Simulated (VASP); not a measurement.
**HgTe: single point with PBE**

Crystal: HgTe.

```xyz
2
Lattice="0.0000 3.3598 3.3598 3.3598 0.0000 3.3598 3.3598 3.3598 0.0000" Properties=species:S:1:pos:R:3 pbc="T T T"
Hg    0.0000    0.0000    0.0000
Te    1.6799    1.6799    1.6799
```

```
Program                : VASP 6.6.1
Task                   : single point
Functional             : PBE
Potentials or basis    : VASP PAW PBE potentials, release 64 (Hg, Te)
Cutoff                 : 500 eV
k mesh                 : 6 × 6 × 6
Occupations            : fermi-dirac, width 0.02 eV
Spin                   : no spin polarisation
Dipole correction      : no
Further INCAR settings : ALGO = Normal; EDIFF = 1e-06; NBANDS = 16
```

```yaml
Pressure: -0.9 GPa
Band_gap_on_the_k_mesh: zero (filled and empty bands touch)
```

Levels at points of the mesh, in eV from the Fermi level:
```
           k point  band 6  band 7  band 8  band 9  band 10  band 11  band 12  band 13
(0.00, 0.00, 0.00)   -6.36   -1.01   -0.01   -0.01    -0.01     4.40     4.40     4.40
(0.50, 0.00, 0.00)   -6.13   -4.79   -0.79   -0.79     0.68     5.11     5.11     6.73
(0.50, 0.50, 0.00)   -6.03   -4.84   -1.83   -1.83     1.89     2.76     7.81     8.37
```

Wall time 18 s on 1 thread of Intel Xeon 8481C, on a shared host, peak memory 0.21 GiB.

Caveat: semilocal functionals underestimate gaps, and a narrow one can read as zero; spin-orbit coupling is left out, which moves the levels of the heavy elements.
